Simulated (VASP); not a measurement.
Crystal: W3Se.

```
W Se
1.0
     4.16953    0.00000    0.00000
     0.00000    4.16953    0.00000
     0.00000    0.00000    4.16953
W Se
3 1
Direct
  0.00000 0.50000 0.50000
  0.50000 0.00000 0.50000
  0.50000 0.50000 0.00000
  0.00000 0.00000 0.00000
```

| Quantity | Value |
| --- | --- |
| Program | VASP 6.6.1 |
| Task | relaxation of cell and atoms |
| Functional | PBE |
| Potentials or basis | VASP PAW PBE potentials, release 64 (W_sv, Se) |
| Cutoff | 500 eV |
| k mesh | 4 × 4 × 4 |
| Occupations | gaussian, width 0.1 eV |
| Spin | no spin polarisation |

At the start: pressure -14.4 GPa; volume 18.12 Å³/atom.

Where does the relaxation end?

Over 4 steps the energy falls by 73.1 meV/atom and the volume is 16.59 Å³/atom (-8.5 %); space group Pm-3m (No. 221, to 0.1 Å) before and after.

The path:
| step | energy change (eV) | largest force (eV/Å) | pressure (GPa) | volume (Å³) |
| --- | --- | --- | --- | --- |
| 1 | 0.0000 | 0.0000 | -14.35 | 72.49 |
| 2 | 0.7682 | 0.0000 | 41.52 | 56.76 |
| 3 | -0.2920 | 0.0000 | -0.57 | 66.51 |
| 4 | -0.2924 | 0.0000 | -0.12 | 66.35 |

Final structure:
```cif
data_structure
_symmetry_space_group_name_H-M 'P 1'
_symmetry_Int_Tables_number 1
_cell_length_a 4.0484
_cell_length_b 4.0484
_cell_length_c 4.0484
_cell_angle_alpha 90.000
_cell_angle_beta 90.000
_cell_angle_gamma 90.000
_cell_volume 66.35
loop_
_atom_site_label
_atom_site_type_symbol
_atom_site_fract_x
_atom_site_fract_y
_atom_site_fract_z
_atom_site_occupancy
W1 W 0.00000 0.50000 0.50000 1
W2 W 0.50000 0.00000 0.50000 1
W3 W 0.50000 0.50000 0.00000 1
Se1 Se 0.00000 0.00000 0.00000 1
```

Caveat: the k points lie up to 0.39 Å⁻¹ apart in the final cell, too coarse for converged energies and pressures of a metal.

Cost: the PBE cell relaxation behind this (4 atoms in its input) took 62 s of wall time on one MPI rank of Intel Xeon 8481C. The command was `mpirun -np 1 vasp_std > vasp.out`. The host was shared with other jobs, which can slow a run.
